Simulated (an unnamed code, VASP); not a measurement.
# One calculation of Ga2SbP, two programs

```
P Ga Sb
1.0
     4.09262    0.00000    0.00000
     0.00000    4.09262    0.00000
     0.00000    0.00000    5.80349
P Ga Sb
1 2 1
Direct
  0.00000 0.00000 0.00000
  0.00000 0.50000 0.77597
  0.50000 0.00000 0.22403
  0.50000 0.50000 0.50000
```

Alike in both runs: task single point; functional HSE06; k mesh 4 × 4 × 4; occupations fermi-dirac, width 0.02 eV; no spin polarisation.

|  | VASP | unnamed code |
| --- | --- | --- |
| version | VASP 6.6.1 | unnamed code |
| potentials or method | VASP PAW PBE potentials, release 64 (P, Ga_d, Sb) | plane waves, PAW |
| plane-wave cutoff (eV) | 520 | 420 |
| valence electrons in the cell | 36 | 46 |

VASP gave:

* gap on the k mesh at the Fermi level (eV): 0.87
* pressure (GPa): 0.0
* rms of the force components (eV/Å): 0.025

Task: What did the unnamed code give for the same quantities?

Result: gap on the k mesh at the Fermi level (eV): 0.86; pressure (GPa): 0.4; rms of the force components (eV/Å): 0.004.

VASP's potentials hold 36 valence electrons a cell and the unnamed code's 46, so a difference there can come from the potentials and not from the codes. The unnamed code's warnings: stress exchange threshold loose, stress scf threshold loose.

Spin-orbit coupling is off throughout.

How long it took:

- unnamed code: 204 s of wall time on 2 threads of an Arm Neoverse N1, started by `dft run input.yaml --threads 2 --pin off --max-ram 2211MiB --backend cpu --events-out ev --progress --plain --runs-dir out`.

Each run was timed once on a host shared with other jobs, which can slow it. A time includes anything else that the run computed. The unnamed code was a development build. These times show the scale of the cost.
